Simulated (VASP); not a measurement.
# MoAs4 (P1) in VASP: single point with PBE

Aim: the single point of MoAs4 with PBE.

All numbers are computed with VASP 6.6.1; they aren't measurements. Logs are shortened: lines on timing, memory, paths and dates and some standing lists are left out, and cuts for length are marked.

### 1 The cell of the first run

The typed cell holds 5 atoms: a = 3.401 Å, b = 5.168 Å, c = 7.115 Å, α = 103.17°, β = 74.75°, γ = 112.26°.

### 2 Single point, PBE

Input file POSCAR:

```
MoAs4
1.0
   -0.0923270000      3.3997930000     -0.0311720000
    4.8338230000     -1.8267340000      0.0839090000
   -0.9401980000      1.7844420000     -6.8235930000
Mo As
1 4
Direct
    0.2281600000      0.6653350000      0.2916520000
    0.2316770000      0.3187730000      0.9733710000
    0.8257260000      0.7163920000      0.0524750000
    0.5366590000      0.7930700000      0.6507410000
    0.3841120000      0.2397820000      0.4427230000
```

Input file INCAR.step1:

```
ALGO = Normal
EDIFF = 1E-6
ENCUT = 400
GGA = PE
GGA_COMPAT = F
ISIF = 2
ISMEAR = -1
LASPH = T
LCHARG = T
LMAXMIX = 4
LORBIT = 11
LREAL = F
LWAVE = F
NBANDS = 25
NEDOS = 2001
NELM = 120
PREC = Accurate
SIGMA = 0.1
```

Input file KPOINTS.step1:

```
Automatic mesh
0
Gamma
  6 4 3
  0.5 0.5 0.5
```

Input file INCAR.step2:

```
ALGO = Normal
EDIFF = 1E-6
ENCUT = 400
GGA = PE
GGA_COMPAT = F
ICHARG = 11
ISIF = 2
ISMEAR = -5
LASPH = T
LCHARG = F
LMAXMIX = 4
LORBIT = 10
LREAL = F
LWAVE = F
NBANDS = 25
NEDOS = 1001
NELM = 120
PREC = Accurate
SIGMA = 0.1
```

Input file KPOINTS.step2:

```
k-points
0
Gamma
  9 6 5
```

Potentials or basis: VASP PAW PBE potentials, release 64 (Mo_sv, As).

The run is started by

```sh
cat potpaw_PBE.64/Mo_sv/POTCAR potpaw_PBE.64/As/POTCAR > POTCAR
cp INCAR.step1 INCAR
cp KPOINTS.step1 KPOINTS
mpirun -np 1 vasp_std > vasp.out
cp INCAR.step2 INCAR
cp KPOINTS.step2 KPOINTS
mpirun -np 1 vasp_std > vasp.out
```

OUTCAR:

```text
EDIFF = 1E-6
   ENCUT = 400
   GGA = PE
   ICHARG = 11
   ISIF = 2
   ISMEAR = -5
   LASPH = T
   LORBIT = 10
   LREAL = F
   NELM = 120
   PREC = Accurate

 ion  position               nearest neighbor table
   1  0.228  0.665  0.292-   3 2.25   2 2.55   3 2.56   5 2.81   4 2.86   5 2.92   5 2.98   4 3.12

   2  0.232  0.319  0.973-   3 2.36   1 2.55   3 2.77
   3  0.826  0.716  0.052-   1 2.25   2 2.36   1 2.56   2 2.77
   4  0.537  0.793  0.651-   5 2.83   1 2.86   1 3.12
   5  0.384  0.240  0.443-   1 2.81   4 2.83   1 2.92   1 2.98

  LATTYP: Found a triclinic cell.
 ALAT       =     5.1681565981
 B/A-ratio  =     1.5060815397
 C/A-ratio  =     0.6581049161
 COS(alpha) =     0.0110744295
 COS(beta)  =     0.3788526223
 COS(gamma) =     0.4557321851

  Lattice vectors:

 A1 = (  -4.8338230000,   1.8267340000,  -0.0839090000)
 A2 = (  -3.8936250000,   0.0422920000,   6.7396840000)
 A3 = (  -0.0923270000,   3.3997930000,  -0.0311720000)

Analysis of symmetry for initial positions (statically):
=====================================================================
 Subroutine PRICEL returns:
 Original cell was already a primitive cell.

 Routine SETGRP: Setting up the symmetry group for a
 triclinic supercell.

 Subroutine GETGRP returns: Found  1 space group operations
 (whereof  1 operations were pure point group operations)
 out of a pool of  2 trial point group operations.

The static configuration has the point symmetry C_1 .

Analysis of symmetry for dynamics (positions and initial velocities):
=====================================================================
 Subroutine PRICEL returns:
 Original cell was already a primitive cell.

 Routine SETGRP: Setting up the symmetry group for a
 triclinic supercell.

 Subroutine GETGRP returns: Found  1 space group operations
 (whereof  1 operations were pure point group operations)
 out of a pool of  2 trial point group operations.

The dynamic configuration has the point symmetry C_1 .

 Subroutine INISYM returns: Found  1 space group operations
 (whereof  1 operations are pure point group operations),
 and found     1 'primitive' translations

----------------------------------------------------------------------------------------
[... 102 lines left out ...]
   LREAL  =      F    real-space projection
   EDIFFG = 0.1E-04   stopping-criterion for IOM
   NSW    =      0    number of steps for IOM
   IBRION =     -1    ionic relax: 0-MD 1-quasi-New 2-CG
   NFREE  =      0    steps in history (QN), initial steepest desc. (CG)
   ISIF   =      2    stress and relaxation
   ISYM   =      2    0-nonsym 1-usesym 2-fastsym
   POTIM  = 0.5000    time-step for ionic-motion
   TEBEG  =    0.0;   TEEND  =   0.0 temperature during run
   PSTRESS=    0.0 pullay stress
   NELECT =      34.0000    total number of electrons
   NUPDOWN=      -1.0000    fix difference up-down
   EMIN   =  10.00;   EMAX   =-10.00  energy-range for DOS
   EFERMI =   0.00;   METHOD = LEGACY
   ISMEAR =    -5;   SIGMA  =   0.10  broadening in eV -4-tet -1-fermi 0-gaus
   EFERMI_NEDOS =   21; number of points for ismear=-14 and -15
   IALGO  =     38    algorithm
   IMIX   =      4    mixing-type and parameters
     AMIX     =   0.40;   BMIX     =  1.00
     AMIX_MAG =   1.60;   BMIX_MAG =  1.00
  volume/ion in A,a.u.               =      22.10       149.16
  Fermi-wavevector in a.u.,A,eV,Ry     =   1.105155  2.088439 16.617702  1.221367
  Thomas-Fermi vector in A             =   2.241638
   LORBIT       =     10    0 simple, 1 ext, 2 COOP (PROOUT), +10 PAW based schemes
   GGA     = PE    functional components
   LHFCALC =     F    Hartree Fock is set to
   AEXX    =    0.0000 exact exchange contribution
   IVDW    =     0    specifies the selected vdW correction
   LEPSILON=     F    determine dielectric tensor
   LRPA    =     F    only Hartree local field effects (RPA)
 non-spin polarized calculation
 Fermi weights with tetrahedron method with Bloechl corrections
  energy-cutoff  :      400.00
  volume of cell :      110.52
 maximum number of plane-waves:      2028
 NGX is ok and might be reduce to    24

 number of electron      34.0000001 magnetization

 Free energy of the ion-electron system (eV)
  ---------------------------------------------------
  ext. energy  EPLUGINS =         0.00000000
  ---------------------------------------------------
  free energy    TOTEN  =       -27.28880347 eV

  energy without entropy =      -27.28880347  energy(sigma->0) =      -27.28880347

 E-fermi :   5.2268     XC(G=0): -10.1526

 val. band max:        5.3371143745   @ k =   0.2222   0.3333   0.4000
 cond. band min:       5.1689211511   @ k =   0.4444   0.3333   0.4000
 fundamental gap:     -0.1681932234
 Fermi energy:         5.2267727228

 k-point     1 :       0.0000    0.0000    0.0000
  band No.  band energies     occupation
      1     -55.6979      2.00000
      2     -29.9832      2.00000
      3     -29.7883      2.00000
      4     -29.6995      2.00000
      5      -8.6020      2.00000
      6      -6.4608      2.00000
[... 661 lines left out ...]
     24       8.9803      0.00000
     25      10.4398      0.00000

 [... further k-points ...]
[... 5 lines left out ...]
  --------------------------------------------------------------------------------------
  -------------------------------------------------------------------------------------
  Total       -4.4026915      0.6420381      0.1896983      2.8261171      2.6158502      1.1933949
  in kB      -63.8255409      9.3075853      2.7500450     40.9700412     37.9218153     17.3005710
  external PRESSURE =     -17.2559702 kB  Pullay stress =       0.0000000 kB

 VOLUME and BASIS-vectors are now :
 -----------------------------------------------------------------------------
  energy-cutoff  :      400.00
  volume of cell :      110.52
      direct lattice vectors                 reciprocal lattice vectors
    -0.092327000  3.399793000 -0.031172000     0.111430911  0.297734760  0.062507141
     4.833823000 -1.826734000  0.083909000     0.209405790  0.005435243 -0.027431887
    -0.940198000  1.784442000 -6.823593000     0.002065995 -0.001293296 -0.147173235

 POSITION                                       TOTAL-FORCE (eV/Angst)
 -----------------------------------------------------------------------------------
      2.92084      0.08074     -1.94140        -1.656521     -2.133867     -4.750870
      0.60434      1.94226     -6.62236        -1.278386     -0.960900      0.309525
      3.33734      1.59228     -0.32370         2.348707      3.005573      2.253273
      3.17219      1.53701     -4.39057        -0.627587      0.075351      1.591906
      0.70735      1.65790     -3.01282         1.213788      0.013843      0.596166
 -----------------------------------------------------------------------------------
    total drift:                                0.006214     -0.005022     -0.013822

  FREE ENERGIE OF THE ION-ELECTRON SYSTEM (eV)
  ---------------------------------------------------
  free  energy   TOTEN  =       -27.2888034712 eV

  energy  without entropy=      -27.2888034712  energy(sigma->0) =      -27.28880347

 total charge

# of ion       s       p       d       tot
------------------------------------------
    1        2.278   6.136   4.045  12.458
    2        1.317   1.320   0.053   2.691
    3        1.263   1.510   0.092   2.866
    4        1.328   1.211   0.027   2.566
    5        1.291   1.269   0.031   2.591
--------------------------------------------------
tot          7.477  11.447   4.248  23.172
```

OUTCAR.step1:

```text
EDIFF = 1E-6
   ENCUT = 400
   GGA = PE
   ISIF = 2
   ISMEAR = -1
   LASPH = T
   LORBIT = 11
   LREAL = F
   NELM = 120
[... 913 lines left out ...]

  FREE ENERGIE OF THE ION-ELECTRON SYSTEM (eV)
  ---------------------------------------------------
  free  energy   TOTEN  =       -27.3275487687 eV

  energy  without entropy=      -27.2133513519  energy(sigma->0) =      -27.27045006

 total charge

# of ion       s       p       d       tot
------------------------------------------
    1        2.278   6.136   4.029  12.442
    2        1.317   1.326   0.053   2.697
    3        1.264   1.512   0.092   2.868
    4        1.329   1.211   0.027   2.567
    5        1.292   1.269   0.031   2.592
--------------------------------------------------
tot          7.480  11.454   4.232  23.166
```

It took 4.5 min on 1 thread of AMD EPYC 7R13, shared host; peak memory 0.35 GiB.

What came out:

```
Valence electrons inside the program's atomic spheres : Mo 12.46; As 2.69, 2.87, 2.57, 2.59
```

Levels at points of the mesh, in eV from the Fermi level:
| k point | band 13 | band 14 | band 15 | band 16 | band 17 | band 18 | band 19 | band 20 | band 21 | band 22 |
| --- | --- | --- | --- | --- | --- | --- | --- | --- | --- | --- |
| (0.00, 0.00, 0.00) | -2.60 | -1.71 | -0.62 | 0.05 | 0.33 | 0.76 | 1.46 | 1.87 | 2.44 | 2.58 |
| (0.00, 0.50, 0.00) | -1.63 | -1.07 | -0.42 | -0.05 | 0.64 | 0.93 | 1.40 | 1.69 | 2.30 | 3.06 |
